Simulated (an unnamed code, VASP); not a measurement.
**FeO: VASP beside the unnamed code**

```
Fe O
1.0
     1.51768    0.87623    2.51579
    -1.51768    0.87623    2.51579
     0.00000   -1.75247    2.51579
Fe O
1 1
Direct
  0.00000 0.00000 0.00000
  0.50000 0.50000 0.50000
```

Alike in both runs: task single point; functional PBE; k mesh 9 × 9 × 9; occupations fermi-dirac, width 0.05 eV; collinear spin; fixed moment 2.2 μB.

|  | VASP | unnamed code |
| --- | --- | --- |
| version | VASP 6.6.1 | unnamed code |
| potentials or method | VASP PAW PBE potentials, release 64 (Fe_sv, O) | unnamed-code PAW |
| plane-wave cutoff (eV) | 700 | 420 |
| valence electrons in the cell | 22 | 22 |

The unnamed code gave:

```
pressure (GPa)                                                : -17.8
traceless stress, the component that is largest in VASP (GPa) : 0.96
net moment per atom (μB)                                      : 1.10
size of the moment on the site where the two differ most (μB) : 2.07
```

Task: Estimate VASP's values.

Result: Pressure (GPa): -18.8; traceless stress, the component that is largest in VASP (GPa): 1.06; net moment per atom (μB): 1.10; size of the moment on the site where the two differ most (μB): 2.08.

Site moments also hang on the region over which each program counts them.

How long it took:

- unnamed code: 3.3 s of wall time on 2 threads of an Arm Neoverse V2, started by `dft run input.yaml --threads 2 --pin off --max-ram 5632MiB --backend cpu --events-out ev --progress --plain --runs-dir out`.

Each run was timed once on a shared host, so it is rough. A run may also have computed things that aren't shown. The unnamed code was a development build.
